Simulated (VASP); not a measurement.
Here is a VASP 6.6.1 calculation.

INCAR

```
SYSTEM = NbSi
PREC = Accurate
ENCUT = 520
EDIFF = 1E-7
ISMEAR = -1
SIGMA = 0.05
LREAL = .FALSE.
LASPH = .TRUE.
NELM = 100
ALGO = Normal
ISIF = 2
LWAVE = .FALSE.
LCHARG = .TRUE.
GGA = PE
LELF = .TRUE.
LVHAR = .TRUE.
NBANDS = 16
```

KPOINTS

```
regular mesh
0
G
  14 14 14
  0 0 0
```

POSCAR

```
NbSi
1.0
   -0.0386047674      2.5543487786      2.5543487786
    2.5543487786     -0.0386047674      2.5543487786
    2.5543487786      2.5543487786     -0.0386047674
Nb Si
1 1
Direct
    0.0000000000      0.0000000000      0.0000000000
    0.5000000000      0.5000000000      0.5000000000
```

Potentials or basis: VASP PAW PBE potentials, release 64 (Nb_sv, Si).

Launch:

```bash
$ cat potpaw_PBE.64/Nb_sv/POTCAR potpaw_PBE.64/Si/POTCAR > POTCAR
$ mpirun -np 1 vasp_std > vasp.out
```

Q: What does it give for the band gap on the k mesh?

A: Zero (an odd number of electrons rules out a gap without spin polarisation).

Q: What does it give for the pressure?

A: -0.1 GPa.

Stress tensor (GPa, compression positive):
```
-0.14  0.45  0.45
 0.45 -0.14  0.45
 0.45  0.45 -0.14
```

Caveat: the cell differs from its parent crystal (equal xy, yz and zx shear strains of -1.5 %); an odd number of electrons without spin polarisation forces a metal; a magnetic or distorted state may lie lower.

The PBE single point behind this (2 atoms in its input) took 2.5 min on one MPI rank of AMD EPYC 7R43 (Zen 3). The host was shared, so the time is rough.
